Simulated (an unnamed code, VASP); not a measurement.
Given: the input of a run of VASP 6.6.1 on Si2Mo.

POSCAR

```
Si2Mo
1.0
   -1.6000000000      1.6000000000      3.9305000000
    1.6000000000     -1.6000000000      3.9305000000
    1.6000000000      1.6000000000     -3.9305000000
Mo Si
1 2
Direct
    0.0000000000      0.0000000000      0.0000000000
    0.6670000000      0.6670000000      0.0000000000
    0.3330000000      0.3330000000      0.0000000000
```

File INCAR.step1:

```
SYSTEM = Si2Mo
PREC = Accurate
ENCUT = 520
EDIFF = 1E-5
ISMEAR = -1
SIGMA = 0.02
LREAL = .FALSE.
LASPH = .TRUE.
NELM = 60
ALGO = Normal
ISIF = 2
LWAVE = .TRUE.
LCHARG = .FALSE.
NBANDS = 18
GGA = PE
KPAR = 2
```

File INCAR.step2:

```
SYSTEM = Si2Mo
PREC = Accurate
ENCUT = 520
EDIFF = 1E-6
ISMEAR = -1
SIGMA = 0.02
LREAL = .FALSE.
LASPH = .TRUE.
NELM = 60
ALGO = Normal
ISIF = 2
LWAVE = .FALSE.
LCHARG = .FALSE.
GGA = B3
LHFCALC = .TRUE.
AEXX = 0.2
AGGAX = 0.72
AGGAC = 0.81
ALDAC = 0.19
PRECFOCK = Normal
NBANDS = 18
ISTART = 1
KPAR = 2
```

Contents of KPOINTS:

```
regular mesh
0
G
  6 6 6
  0 0 0
```

Potentials or basis: VASP PAW PBE potentials, release 64 (Mo_sv, Si).

The run is started by

```sh
$ cat potpaw_PBE.64/Mo_sv/POTCAR potpaw_PBE.64/Si/POTCAR > POTCAR
$ cp INCAR.step1 INCAR
$ mpirun -np 2 vasp_std > vasp.out
$ cp INCAR.step2 INCAR
$ mpirun -np 2 vasp_std > vasp.out
```

Q: Translate it to the unnamed code. Potentials there: unnamed-code PAW.

A: As run (the cutoff follows the program's own potentials):

input.yaml

```yaml
crystal:
  lattice:
    - [-1.6, 1.6, 3.9305]
    - [1.6, -1.6, 3.9305]
    - [1.6, 1.6, -3.9305]
  atoms:
    - { symbol: Mo, position: [0.0, 0.0, 0.0] }
    - { symbol: Si, position: [0.667, 0.667, 0.0] }
    - { symbol: Si, position: [0.333, 0.333, 0.0] }
hamiltonian:
  xc: b3lyp
  pseudopotentials: { kind: paw }
kpoints:
  mp_grid: { grid: [6, 6, 6] }
scf:
  occupations: { method: fermi_dirac, width: 0.02 }
output:
  forces: true
  stress: true
  eigenvalues: true
```

Potentials or basis: unnamed-code PAW.

Launch:

```console
$ dft run input.yaml --threads 2 --pin off --max-ram 5632MiB --backend cpu --events-out ev --progress --plain --runs-dir out
```

Both were run:

|  | VASP | unnamed code | unnamed code less VASP |
| --- | --- | --- | --- |
| gap on the k mesh at the Fermi level (eV) | none | none | - |
| pressure (GPa) | 5.1 | 4.3 | -0.77 |
| traceless stress, the component that is largest in VASP (GPa) | -2.41 | -2.48 | -0.066 |
| rms of the force components (eV/Å) | 0.214 | 0.217 | +0.0033 |

VASP's potentials were made for PBE, not for B3LYP. Atom by atom the forces differ by 0.003 eV/Å (rms over components). A gap of «none» marks a metal or a gap that the smearing closes.

The k mesh is coarse, so the values compare programs but aren't converged.

Time and hardware:

- unnamed code: 21 s of wall time on 2 threads of an Intel Xeon Platinum 8488C (Sapphire Rapids), started by `dft run input.yaml --threads 2 --pin off --max-ram 5632MiB --backend cpu --events-out ev --progress --plain --runs-dir out`.

Each time is that of a single run on a shared host, so it is rough. A run may also have computed things that aren't shown. The unnamed code was a development build. These times show the scale of the cost.
